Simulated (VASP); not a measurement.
# AcP (P-6m2) in VASP: a series of runs

The runs below take AcP through single point, with PBE.

Program: VASP 6.6.1. These are calculated values, not measurements. Logs are shortened: lines on timing, memory, paths and dates and some standing lists are left out, and cuts for length are marked.

### 1 The cell of the first run

It takes space group P-6m2 (No. 187, hexagonal). The conventional cell has a = 4.280 Å, b = 4.280 Å, c = 3.917 Å, α = 90.00°, β = 90.00°, γ = 120.00°. Within 4.1 Å of Ac (site symmetry -6m2) lie 6 P at 3.15 Å and 2 Ac at 3.92 Å. P (site symmetry -6m2) has 6 Ac at 3.15 Å and 2 P at 3.92 Å within 4.1 Å.

### 2 Single point, PBE (31.07 Å³/atom)

The input, INCAR:

```
PREC = Accurate ; ENCUT = 500
EDIFF = 1E-6 ; ISMEAR = 0
SIGMA = 0.05 ; LREAL = F
LASPH = T ; NELM = 200
ALGO = Normal ; ISIF = 2
LWAVE = F ; LCHARG = F
GGA = PE ; NBANDS = 15
GGA_COMPAT = F ; LMAXMIX = 6
```

The input, KPOINTS:

```
regular mesh
0
Gamma
  6 6 4
```

The input, POSCAR:

```
AcP
1.0
    4.2798135171      0.0000000000      0.0000000000
   -2.1399067585      3.7064272293      0.0000000000
    0.0000000000      0.0000000000      3.9171351543
Ac P
1 1
Direct
    0.0000000000      0.0000000000      0.0000000000
    0.6666666667      0.3333333333      0.5000000000
```

Potentials or basis: VASP PAW PBE potentials, release 64 (Ac, P).

Command:

```console
cat potpaw_PBE.64/Ac/POTCAR potpaw_PBE.64/P/POTCAR > POTCAR
mpirun -np 1 vasp_std > vasp.out
```

OUTCAR:

```text
PREC = Accurate
   ENCUT = 500
   EDIFF = 1E-6
   ISMEAR = 0
   LREAL = F
   LASPH = T
   NELM = 200
   ISIF = 2
   GGA = PE

 ion  position               nearest neighbor table
   1  0.000  0.000  0.000-   2 3.15   2 3.15   2 3.15   2 3.15   2 3.15   2 3.15
   2  0.667  0.333  0.500-   1 3.15   1 3.15   1 3.15   1 3.15   1 3.15   1 3.15

  LATTYP: Found a hexagonal cell.
 ALAT       =     4.2798135171
 C/A-ratio  =     0.9152583725

  Lattice vectors:

 A1 = (   4.2798135171,   0.0000000000,   0.0000000000)
 A2 = (  -2.1399067585,   3.7064272293,   0.0000000000)
 A3 = (   0.0000000000,   0.0000000000,   3.9171351543)

Analysis of symmetry for initial positions (statically):
=====================================================================
 Subroutine PRICEL returns:
 Original cell was already a primitive cell.

 Routine SETGRP: Setting up the symmetry group for a
 hexagonal supercell.

 Subroutine GETGRP returns: Found 12 space group operations
 (whereof 12 operations were pure point group operations)
 out of a pool of 24 trial point group operations.

The static configuration has the point symmetry D_3h.

Analysis of symmetry for dynamics (positions and initial velocities):
=====================================================================
 Subroutine PRICEL returns:
 Original cell was already a primitive cell.

 Routine SETGRP: Setting up the symmetry group for a
 hexagonal supercell.

 Subroutine GETGRP returns: Found 12 space group operations
 (whereof 12 operations were pure point group operations)
 out of a pool of 24 trial point group operations.

The dynamic configuration has the point symmetry D_3h.

 Subroutine INISYM returns: Found 12 space group operations
 (whereof 12 operations are pure point group operations),
 and found     1 'primitive' translations

----------------------------------------------------------------------------------------

                                     Primitive cell

  volume of cell :      62.1368

  direct lattice vectors                    reciprocal lattice vectors
     4.279813517  0.000000000  0.000000000     0.233655040  0.134900800  0.000000000
    -2.139906759  3.706427229  0.000000000     0.000000000  0.269801601  0.000000000
     0.000000000  0.000000000  3.917135154     0.000000000  0.000000000  0.255288613

  length of vectors
     4.279813517  4.279813517  3.917135154     0.269801601  0.269801601  0.255288613

  position of ions in fractional coordinates (direct lattice)
[... 80 lines left out ...]
   NFREE  =      0    steps in history (QN), initial steepest desc. (CG)
   ISIF   =      2    stress and relaxation
   ISYM   =      2    0-nonsym 1-usesym 2-fastsym
   POTIM  = 0.5000    time-step for ionic-motion
   TEBEG  =    0.0;   TEEND  =   0.0 temperature during run
   PSTRESS=    0.0 pullay stress
   NELECT =      16.0000    total number of electrons
   NUPDOWN=      -1.0000    fix difference up-down
   EMIN   =  10.00;   EMAX   =-10.00  energy-range for DOS
[... 5 lines left out ...]
     AMIX     =   0.40;   BMIX     =  1.00
     AMIX_MAG =   1.60;   BMIX_MAG =  1.00
  volume/ion in A,a.u.               =      31.07       209.66
  Fermi-wavevector in a.u.,A,eV,Ry     =   1.041514  1.968176 14.758945  1.084752
  Thomas-Fermi vector in A             =   2.176138
   LORBIT       =      0    0 simple, 1 ext, 2 COOP (PROOUT), +10 PAW based schemes
   GGA     = PE    functional components
   LHFCALC =     F    Hartree Fock is set to
   AEXX    =    0.0000 exact exchange contribution
   IVDW    =     0    specifies the selected vdW correction
   LEPSILON=     F    determine dielectric tensor
   LRPA    =     F    only Hartree local field effects (RPA)
 non-spin polarized calculation
 Gauss-broadening in eV      SIGMA  =   0.05
  energy-cutoff  :      500.00
  volume of cell :       62.14
 maximum number of plane-waves:      1605
 NGX is ok and might be reduce to    32
   NGX = 15   NGY = 15   NGZ = 15

 number of electron      16.0000000 magnetization

 Free energy of the ion-electron system (eV)
  ---------------------------------------------------
  ext. energy  EPLUGINS =         0.00000000
  ---------------------------------------------------
  free energy    TOTEN  =       -11.87401125 eV

  energy without entropy =      -11.87397950  energy(sigma->0) =      -11.87399538

 E-fermi :   5.7439     XC(G=0):  -9.5010

 val. band max:        5.6387900830   @ k =   0.1667   0.0000   0.0000
 cond. band min:       5.8395129192   @ k =   0.5000  -0.0000   0.0000
 fundamental gap:      0.2007228362
 Fermi energy:         5.7438839341

 k-point     1 :       0.0000    0.0000    0.0000
  band No.  band energies     occupation
      1     -29.1955      2.00000
      2      -8.7876      2.00000
      3      -8.7876      2.00000
      4      -8.6049      2.00000
      5      -3.7975      2.00000
      6       4.5957      2.00000
      7       4.5957      2.00000
      8       5.5787      2.00000
      9       5.9791      0.00000
     10       7.3275      0.00000
     11       9.5904      0.00000
     12       9.5904      0.00000
     13      10.4961      0.00000
     14      10.4961      0.00000
[... 347 lines left out ...]
      2      -9.3535      2.00000
      3      -9.1374      2.00000
      4      -9.0631      2.00000
      5      -2.9969      2.00000
      6       2.7458      2.00000
      7       3.8320      2.00000
      8       5.6310      1.99860
      9       7.8672      0.00000
     10       8.9867      0.00000
     11      10.1264      0.00000
     12      10.2124      0.00000
     13      10.7715      0.00000
     14      11.7002      0.00000
     15      11.7051      0.00000

------------------------ aborting loop because EDIFF is reached ----------------------------------------

  FORCE on cell =-STRESS in cart. coord.  units (eV):
  Direction    XX          YY          ZZ          XY          YZ          ZX
  --------------------------------------------------------------------------------------
  -------------------------------------------------------------------------------------
  Total       -0.0868997     -0.0868997      0.1281039     -0.0000000     -0.0000000     -0.0000000
  in kB       -2.2406798     -2.2406798      3.3031183     -0.0000000     -0.0000000     -0.0000000
  external PRESSURE =      -0.3927471 kB  Pullay stress =       0.0000000 kB

 VOLUME and BASIS-vectors are now :
 -----------------------------------------------------------------------------
  energy-cutoff  :      500.00
  volume of cell :       62.14
      direct lattice vectors                 reciprocal lattice vectors
     4.279813517  0.000000000  0.000000000     0.233655040  0.134900800  0.000000000
    -2.139906759  3.706427229  0.000000000     0.000000000  0.269801601  0.000000000
     0.000000000  0.000000000  3.917135154     0.000000000  0.000000000  0.255288613

 POSITION                                       TOTAL-FORCE (eV/Angst)
 -----------------------------------------------------------------------------------
      0.00000      0.00000      0.00000         0.000000      0.000000      0.000000
      2.13991      1.23548      1.95857         0.000000      0.000000      0.000000
 -----------------------------------------------------------------------------------
    total drift:                               -0.000000      0.000000      0.000000

  FREE ENERGIE OF THE ION-ELECTRON SYSTEM (eV)
  ---------------------------------------------------
  free  energy   TOTEN  =       -11.8740112536 eV

  energy  without entropy=      -11.8739794993  energy(sigma->0) =      -11.87399538
```

OSZICAR:

```text
N       E                     dE             d eps       ncg     rms          rms(c)
DAV:   1     0.115443955335E+03    0.11544E+03   -0.58555E+03   630   0.915E+02
DAV:   2    -0.101395217986E+01   -0.11646E+03   -0.11076E+03   678   0.215E+02
DAV:   3    -0.120242033894E+02   -0.11010E+02   -0.10584E+02   996   0.712E+01
DAV:   4    -0.126376795257E+02   -0.61348E+00   -0.61186E+00  1093   0.169E+01
DAV:   5    -0.126534705850E+02   -0.15791E-01   -0.15790E-01   984   0.199E+00    0.139E+01
DAV:   6    -0.118987686697E+02    0.75470E+00   -0.15937E+00   854   0.527E+00    0.951E+00
DAV:   7    -0.118819166118E+02    0.16852E-01   -0.71227E-01  1094   0.421E+00    0.357E+00
DAV:   8    -0.118777186492E+02    0.41980E-02   -0.16208E-01   892   0.178E+00    0.390E-01
DAV:   9    -0.118732232578E+02    0.44954E-02   -0.27853E-02   876   0.846E-01    0.183E-01
DAV:  10    -0.118739316182E+02   -0.70836E-03   -0.31082E-03   994   0.312E-01    0.137E-01
DAV:  11    -0.118740042840E+02   -0.72666E-04   -0.24067E-04   863   0.973E-02    0.315E-02
DAV:  12    -0.118740117701E+02   -0.74860E-05   -0.12214E-04  1039   0.558E-02    0.110E-02
DAV:  13    -0.118740112536E+02    0.51646E-06   -0.94472E-06   840   0.192E-02
   1 F= -.11874011E+02 E0= -.11873995E+02  d E =-.317543E-04
```

Wall time 43 s (1 thread of Intel Xeon 8259CL, shared host); peak memory 0.2 GiB.

What came out:

```
Free energy            : -11.8740 eV
Pressure               : 0.0 GPa
Band gap on the k mesh : 0.20 eV (least direct gap 0.27 eV)
```

Caveat: spin-orbit coupling is left out, which moves the levels of the heavy elements.

### 3 Single point, PBE (32.21 Å³/atom)

This run uses another cell than the first one, of 32.21 Å³/atom.

The input, INCAR:

```
PREC = Accurate
ENCUT = 500
EDIFF = 1E-6
ISMEAR = 0
SIGMA = 0.05
LREAL = F
LASPH = T
NELM = 200
ALGO = Normal
ISIF = 2
LWAVE = F
LCHARG = F
GGA = PE
NBANDS = 15
GGA_COMPAT = F
LMAXMIX = 6
```

The input, KPOINTS:

```
Automatic mesh
0
Gamma
  6 6 4
```

The input, POSCAR:

```
AcP
1.0
    4.3315562031      0.0000000000      0.0000000000
   -2.1657781015      3.7512377098      0.0000000000
    0.0000000000      0.0000000000      3.9644930809
Ac P
1 1
Direct
    0.0000000000      0.0000000000      0.0000000000
    0.6666666667      0.3333333333      0.5000000000
```

Potentials or basis: VASP PAW PBE potentials, release 64 (Ac, P).

Command:

```console
cat potpaw_PBE.64/Ac/POTCAR potpaw_PBE.64/P/POTCAR > POTCAR
mpirun -np 1 vasp_std > vasp.out
```

It took 42 s on 1 thread of Intel Xeon 8259CL, shared host; peak memory 0.2 GiB.

Results (log left out):

| Property | Result |
| --- | --- |
| Free energy | -11.8589 eV |
| Pressure | -2.1 GPa |
| Band gap on the k mesh | 0.25 eV (least direct gap 0.30 eV) |

Levels at points of the mesh, in eV from the valence-band top:
```tsv
k point	band 6	band 7	band 8	band 9	band 10	band 11
(0.00, 0.00, 0.00)	-1.00	-1.00	0.00	0.31	1.60	3.89
(0.50, 0.00, 0.00)	-2.85	-0.75	-0.29	0.25	3.86	4.18
(0.00, 0.00, 0.50)	-3.55	-0.73	-0.73	2.08	2.08	3.09
(0.50, 0.00, 0.50)	-2.25	-1.56	-1.53	1.96	3.76	4.72
```

Caveat: spin-orbit coupling is left out, which moves the levels of the heavy elements. A k mesh can miss the band edges.

### 4 Single point, PBE

This run uses another cell than the first one, of 32.87 Å³/atom.

The input, INCAR:

```
SYSTEM = AcP
ALGO     = Normal         ! electronic algorithm
EDIFF    = 1E-6           ! SCF threshold, eV
ENCUT    = 500            ! plane-wave cutoff, eV
GGA      = PE             ! functional
GGA_COMPAT= .False.      
ISIF     = 2              ! what is computed and relaxed
ISMEAR   = 0              ! smearing method
LASPH    = .True.         ! aspherical terms in the spheres
LCHARG   = .False.        ! write CHGCAR
LMAXMIX  = 6              ! l up to which the mixer works
LREAL    = .False.        ! projectors in reciprocal space
LWAVE    = .False.        ! write WAVECAR
NBANDS   = 15             ! bands
NELM     = 200            ! most SCF steps
PREC     = Accurate       ! precision mode
SIGMA    = 0.05           ! smearing width, eV
```

The input, KPOINTS:

```
k-points
0
Gamma
  6 6 4
  0 0 0
```

The input, POSCAR:

```
AcP
1.0
    4.2686733290      0.0000000000      0.0000000000
   -2.1343366645      3.6967795434      0.0000000000
    0.0000000000      0.0000000000      4.1660136814
Ac P
1 1
Direct
    0.0000000000      0.0000000000      0.0000000000
    0.6666666667      0.3333333333      0.5000000000
```

Potentials or basis: VASP PAW PBE potentials, release 64 (Ac, P).

Command:

```console
cat potpaw_PBE.64/Ac/POTCAR potpaw_PBE.64/P/POTCAR > POTCAR
mpirun -np 1 vasp_std > vasp.out
```

OUTCAR:

```text
SYSTEM = AcP
   EDIFF = 1E-6
   ENCUT = 500
   GGA = PE
   ISIF = 2
   ISMEAR = 0
   LASPH = .True.
   LREAL = .False.
   NELM = 200
   PREC = Accurate

 ion  position               nearest neighbor table
   1  0.000  0.000  0.000-   2 3.23   2 3.23   2 3.23   2 3.23   2 3.23   2 3.23
   2  0.667  0.333  0.500-   1 3.23   1 3.23   1 3.23   1 3.23   1 3.23   1 3.23

  LATTYP: Found a hexagonal cell.
 ALAT       =     4.2686733290
 C/A-ratio  =     0.9759504559

  Lattice vectors:
[... 560 lines left out ...]

------------------------ aborting loop because EDIFF is reached ----------------------------------------

  FORCE on cell =-STRESS in cart. coord.  units (eV):
  Direction    XX          YY          ZZ          XY          YZ          ZX
  --------------------------------------------------------------------------------------
  -------------------------------------------------------------------------------------
  Total       -0.3529318     -0.3529318     -3.8537393      0.0000000      0.0000000     -0.0000000
  in kB       -8.6013019     -8.6013019    -93.9194962      0.0000000      0.0000000     -0.0000000
  external PRESSURE =     -37.0407000 kB  Pullay stress =       0.0000000 kB

 VOLUME and BASIS-vectors are now :
 -----------------------------------------------------------------------------
  energy-cutoff  :      500.00
  volume of cell :       65.74
      direct lattice vectors                 reciprocal lattice vectors
     4.268673329  0.000000000  0.000000000     0.234264823  0.135252858  0.000000000
    -2.134336665  3.696779543  0.000000000     0.000000000  0.270505717  0.000000000
     0.000000000  0.000000000  4.166013681     0.000000000  0.000000000  0.240037618

 POSITION                                       TOTAL-FORCE (eV/Angst)
 -----------------------------------------------------------------------------------
      0.00000      0.00000      0.00000        -0.000000      0.000000      0.000000
      2.13434      1.23226      2.08301         0.000000      0.000000      0.000000
 -----------------------------------------------------------------------------------
    total drift:                               -0.000000      0.000000      0.000000

  FREE ENERGIE OF THE ION-ELECTRON SYSTEM (eV)
  ---------------------------------------------------
  free  energy   TOTEN  =       -11.7602923211 eV

  energy  without entropy=      -11.7602242708  energy(sigma->0) =      -11.76025830
```

stdout:

```text
POSCAR found type information on POSCAR AcP
 POSCAR found :  2 types and       2 ions
 scaLAPACK will be used
 LDA part: xc-table for (Slater+PW92), standard interpolation
 POSCAR, INCAR and KPOINTS ok, starting setup
 FFT: planning ... GRIDC
 FFT: planning ... GRID_SOFT
 FFT: planning ... GRID
 WAVECAR not read
 entering main loop
```

Wall time 44 s (1 thread of Intel Xeon 8259CL, shared host); peak memory 0.2 GiB.

What came out:

```
Free energy            : -11.7603 eV
Pressure               : -3.7 GPa
Band gap on the k mesh : 0.15 eV (least direct gap 0.18 eV)
```

Stress tensor (GPa, compression positive):
```
-0.86  0.00  0.00
 0.00 -0.86  0.00
 0.00  0.00 -9.39
```

Levels at points of the mesh, in eV from the valence-band top:
```csv
k point,band 4,band 5,band 6,band 7,band 8,band 9,band 10,band 11,band 12,band 13
"(0.00, 0.00, 0.00)",-14.38,-9.10,-0.57,-0.57,-0.02,0.15,1.92,3.98,3.98,4.72
"(0.50, 0.00, 0.00)",-14.28,-8.05,-2.63,-0.96,0.00,0.40,3.98,4.04,4.18,4.87
"(0.00, 0.00, 0.50)",-14.40,-7.73,-3.44,-0.29,-0.29,2.15,2.15,2.98,3.52,3.52
"(0.50, 0.00, 0.50)",-14.53,-8.32,-2.07,-1.41,-1.15,1.93,3.79,4.79,5.56,5.60
```

Caveat: the stress differs along the axes, from -9 to -1 GPa; spin-orbit coupling is left out, which moves the levels of the heavy elements.

### 5 Single point, PBE

This run uses another cell than the first one, of 32.87 Å³/atom.

The input, INCAR:

```
PREC = Accurate
ENCUT = 500
EDIFF = 1E-6
ISMEAR = 0
SIGMA = 0.05
LREAL = False
LASPH = True
NELM = 200
ALGO = Normal
ISIF = 2
LWAVE = False
LCHARG = True
GGA = PE
LELF = True
LVHAR = True
NBANDS = 15
GGA_COMPAT = False
LMAXMIX = 6
```

The input, KPOINTS:

```
regular mesh
0
Gamma
  6 6 4
```

The input, POSCAR:

```
AcP
1.0
    4.3639266753      0.0000000000      0.0000000000
   -2.1819633377      3.7792713611      0.0000000000
    0.0000000000      0.0000000000      3.9861317002
Ac P
1 1
Direct
    0.0000000000      0.0000000000      0.0000000000
    0.6666666667      0.3333333333      0.5000000000
```

Command:

```console
cat potpaw_PBE.64/Ac/POTCAR potpaw_PBE.64/P/POTCAR > POTCAR
mpirun -np 1 vasp_std > vasp.out
```

Wall time 44 s (1 thread of Intel Xeon 8259CL, shared host); peak memory 0.2 GiB.

It converged, with:

* Free energy: -11.8379 eV
* Pressure: -3.1 GPa
* Band gap on the k mesh: 0.24 eV (least direct gap 0.26 eV)

Levels at points of the mesh, in eV from the valence-band top:
```tsv
k point	band 4	band 5	band 6	band 7	band 8	band 9	band 10	band 11	band 12	band 13
(0.00, 0.00, 0.00)	-14.46	-9.31	-1.01	-1.01	0.00	0.26	1.51	3.82	3.82	4.67
(0.50, 0.00, 0.00)	-14.38	-8.28	-2.85	-0.75	-0.34	0.24	3.80	4.10	4.33	4.50
(0.00, 0.00, 0.50)	-14.55	-7.87	-3.53	-0.75	-0.75	2.03	2.03	3.03	3.03	3.05
(0.50, 0.00, 0.50)	-14.66	-8.51	-2.25	-1.56	-1.55	1.88	3.67	4.64	5.19	5.38
```

Caveat: the cell stands under tension; spin-orbit coupling is left out, which moves the levels of the heavy elements. A k mesh can miss the band edges.

### 6 Summary

| cell | gap on the mesh (eV) | pressure (GPa) |
| --- | --- | --- |
| a = 4.280, b = 4.280, c = 3.917 Å, angles 90.0, 90.0, 120.0°, 2 atoms | 0.20 | 0.0 |
| a = 4.332, b = 4.332, c = 3.964 Å, angles 90.0, 90.0, 120.0°, 2 atoms | 0.25 | -2.1 |
| a = 4.269, b = 4.269, c = 4.166 Å, angles 90.0, 90.0, 120.0°, 2 atoms | 0.15 | -3.7 |
| a = 4.364, b = 4.364, c = 3.986 Å, angles 90.0, 90.0, 120.0°, 2 atoms | 0.24 | -3.1 |

Alike in all rows: task single point; level PBE; potentials or basis VASP PAW PBE potentials, release 64 (Ac, P); no spin polarisation; k mesh 6 × 6 × 4; cutoff (eV) 500; smearing gaussian 0.05 eV.

Caveats: spin-orbit coupling is left out, which moves the levels of the heavy elements; the stress differs along the axes, from -9 to -1 GPa (at least some runs); the cell stands under tension (at least some runs).

Total energies depend on the potentials used, so only differences within one code and one set of settings carry meaning.
